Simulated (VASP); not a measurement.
# Si4Ru in VASP: notebook, part 2 of 2

VASP 6.6.1.

## Step 4: Relaxation of cell and atoms, PBE

Contents of INCAR:

```
SYSTEM = Si4Ru
  PREC = Accurate
  ENCUT = 600
  EDIFF = 1E-6
  ISMEAR = 0
  SIGMA = 0.1
  LREAL = .False.
  LASPH = .True.
  NELM = 60
  ALGO = Normal
  ISIF = 3
  LWAVE = .False.
  LCHARG = .False.
  GGA = PE
  IBRION = 2
  NSW = 100
  EDIFFG = -0.01
```

Contents of KPOINTS:

```
Automatic mesh
0
Gamma
  12 12 6
  0 0 0
```

Contents of POSCAR:

```
Si4Ru
1.0
    3.0071955711      0.0000000000      0.0000000000
    0.0000000000      3.0071955711      0.0000000000
    0.0000000000      0.0000000000      8.1919992716
Si Ru
4 1
Direct
    0.5000000000      0.5000000000      0.8482284175
    0.5000000000      0.5000000000      0.1517715825
    0.0000000000      0.0000000000      0.3214988750
    0.0000000000      0.0000000000      0.6785011250
    0.5000000000      0.5000000000      0.5000000000
```

Potentials or basis: VASP PAW PBE potentials, release 64 (Si, Ru_pv).

The run is started by

```console
$ cat potpaw_PBE.64/Si/POTCAR potpaw_PBE.64/Ru_pv/POTCAR > POTCAR
$ mpirun -np 1 vasp_std > vasp.out
```

OUTCAR:

```text
SYSTEM = Si4Ru
   PREC = Accurate
   ENCUT = 600
   EDIFF = 1E-6
   ISMEAR = 0
   LREAL = .False.
   LASPH = .True.
   NELM = 60
   ISIF = 3
   GGA = PE
   IBRION = 2
   NSW = 100
   EDIFFG = -0.01

 ion  position               nearest neighbor table
   1  0.500  0.500  0.848-   2 2.49   4 2.54   4 2.54   4 2.54   4 2.54   5 2.85
   2  0.500  0.500  0.152-   1 2.49   3 2.54   3 2.54   3 2.54   3 2.54   5 2.85
   3  0.000  0.000  0.321-   2 2.54   2 2.54   2 2.54   2 2.54   5 2.58   5 2.58   5 2.58   5 2.58
                             4 2.92
   4  0.000  0.000  0.679-   1 2.54   1 2.54   1 2.54   1 2.54   5 2.58   5 2.58   5 2.58   5 2.58
                             3 2.92
   5  0.500  0.500  0.500-   3 2.58   4 2.58   3 2.58   4 2.58   3 2.58   4 2.58   3 2.58   4 2.58
                             1 2.85   2 2.85

  LATTYP: Found a simple tetragonal cell.
 ALAT       =     3.0071955711
 C/A-ratio  =     2.7241325274

  Lattice vectors:

 A1 = (   3.0071955711,   0.0000000000,   0.0000000000)
 A2 = (   0.0000000000,   3.0071955711,   0.0000000000)
 A3 = (   0.0000000000,   0.0000000000,   8.1919992716)

Analysis of symmetry for initial positions (statically):
=====================================================================
 Subroutine PRICEL returns:
 Original cell was already a primitive cell.

 Routine SETGRP: Setting up the symmetry group for a
[... 183 lines left out ...]
  Total       -0.1418744     -0.1418744     -0.1427245      0.0000000     -0.0000000      0.0000000
  in kB       -3.0683242     -3.0683242     -3.0867106      0.0000000     -0.0000000      0.0000000
  external PRESSURE =      -3.0744530 kB  Pullay stress =       0.0000000 kB
[... 182 lines left out ...]
--------------------------------------- Ionic step        6  -------------------------------------------

 number of electron      29.9999997 magnetization

 Free energy of the ion-electron system (eV)
  ---------------------------------------------------
  ext. energy  EPLUGINS =         0.00000000
  ---------------------------------------------------
  free energy    TOTEN  =       -30.42314531 eV

  energy without entropy =      -30.41123877  energy(sigma->0) =      -30.41719204

 E-fermi :  10.1553     XC(G=0): -11.4159

 val. band max:       10.1490647524   @ k =   0.5000   0.5000   0.3333
 cond. band min:      10.1572613168   @ k =   0.3333   0.1667   0.5000
 fundamental gap:      0.0081965644
 Fermi energy:        10.1553387304

 k-point     1 :       0.0000    0.0000    0.0000
  band No.  band energies     occupation
      1     -32.9044      2.00000
      2     -32.8204      2.00000
      3     -32.8204      2.00000
      4      -3.6115      2.00000
      5      -2.4203      2.00000
      6       0.3386      2.00000
[... 505 lines left out ...]
      6       2.2754      2.00000
[... 11 lines left out ...]
     18      10.9391      0.00000
     19      11.8411      0.00000

 [... further k-points ...]

------------------------ aborting loop because EDIFF is reached ----------------------------------------

  FORCE on cell =-STRESS in cart. coord.  units (eV):
  Direction    XX          YY          ZZ          XY          YZ          ZX
  --------------------------------------------------------------------------------------
  -------------------------------------------------------------------------------------
  Total        0.0273848      0.0273848     -0.0209333      0.0000000      0.0000000      0.0000000
  in kB        0.5917364      0.5917364     -0.4523314      0.0000000      0.0000000      0.0000000
  external PRESSURE =       0.2437138 kB  Pullay stress =       0.0000000 kB
[... 20 lines left out ...]
  FREE ENERGIE OF THE ION-ELECTRON SYSTEM (eV)
  ---------------------------------------------------
  free  energy   TOTEN  =       -30.4231453111 eV

  energy  without entropy=      -30.4112387686  energy(sigma->0) =      -30.41719204

 reached required accuracy - stopping structural energy minimisation
```

It took 4.5 min on 1 thread of AMD EPYC 9R45 (Zen 5), shared host; peak memory 0.3 GiB.

What came out:

```
Free energy                           : -30.4231 eV
Relaxed volume                        : 14.83 Å³/atom
Relaxed cell                          : a = 3.012 Å, b = 3.012 Å, c = 8.175 Å, α = 90.00°, β = 90.00°, γ = 90.00°
Space group after relaxing (to 0.1 Å) : P4/mmm (No. 123)
Energy gained by relaxing             : 0.6 meV/atom
Ionic steps                           : 6
Pressure after relaxing               : 0.0 GPa
Largest force after relaxing          : 0.008 eV/Å
Band gap on the k mesh                : zero (bands 15 and 16 overlap by 2.94 eV)
```

Forces in eV/Å, atoms in the order of the input:
```
Si   0.000  0.000  0.002
Si   0.000  0.000 -0.002
Si   0.000  0.000 -0.008
Si   0.000  0.000  0.008
Ru   0.000  0.000  0.000
```

The path:
```
step  energy change (eV)  largest force (eV/Å)  pressure (GPa)  volume (Å³)
   1              0.0000                0.1538           -0.31        74.08
   2             -0.0016                0.0613            0.42        73.78
   3             -0.0016                0.0565            0.43        73.76
   4             -0.0026                0.0252            0.10        74.04
   5             -0.0028                0.0310           -0.07        74.16
   6             -0.0029                0.0079            0.02        74.15
```

Final structure:
```xyz
5
Lattice="3.0116 0.0000 0.0000 0.0000 3.0116 0.0000 0.0000 0.0000 8.1753" Properties=species:S:1:pos:R:3 pbc="T T T"
Si    1.5058    1.5058    6.9158
Si    1.5058    1.5058    1.2595
Si    3.0116    0.0000    2.6336
Si    3.0116    3.0116    5.5418
Ru    1.5058    1.5058    4.0877
```

Levels at points of the mesh, in eV from the Fermi level:
| k point | band 13 | band 14 | band 15 | band 16 | band 17 | band 18 |
| --- | --- | --- | --- | --- | --- | --- |
| (0.00, 0.00, 0.00) | -1.03 | 0.60 | 0.60 | 2.55 | 2.55 | 3.76 |
| (0.50, 0.00, 0.00) | -1.88 | -0.45 | 0.09 | 0.65 | 2.21 | 3.09 |
| (0.50, 0.50, 0.00) | -3.18 | -1.89 | -1.89 | -1.07 | -1.07 | 0.31 |
| (0.00, 0.00, 0.50) | -0.67 | 0.86 | 0.86 | 1.96 | 1.96 | 2.74 |
| (0.50, 0.00, 0.50) | -1.96 | -1.88 | 0.63 | 0.90 | 3.53 | 4.28 |
| (0.50, 0.50, 0.50) | -2.80 | -2.80 | -1.64 | -0.42 | 0.31 | 0.32 |

## Step 5: Overview

| task | cell | k mesh | cutoff (eV) | smearing | gap on the mesh (eV) | pressure (GPa) | largest force (eV/Å) |
| --- | --- | --- | --- | --- | --- | --- | --- |
| single point | a = 3.014, b = 6.028, c = 8.165 Å, 10 atoms, atomic positions A | 8 × 4 × 4 | 520 | gaussian 0.2 eV | none | -0.1 | 0.05 |
| single point | a = 3.006, b = 6.012, c = 8.225 Å, angles 90.0, 90.1, 90.0°, 10 atoms, atomic positions B | 8 × 4 × 4 | 520 | gaussian 0.2 eV | none | -0.1 | 0.01 |
| relaxation of cell and atoms | relaxed from a = 3.007, b = 3.007, c = 8.192 Å, 5 atoms, atomic positions C | 12 × 12 × 6 | 600 | gaussian 0.1 eV | none | 0.0 | 0.01 |

Alike in all rows: level PBE; potentials or basis VASP PAW PBE potentials, release 64 (Si, Ru_pv); no spin polarisation.

Total energies depend on the potentials used, so only differences within one code and one set of settings carry meaning.

The gap in the log of VASP goes by the Fermi energy; the results here count the filled bands.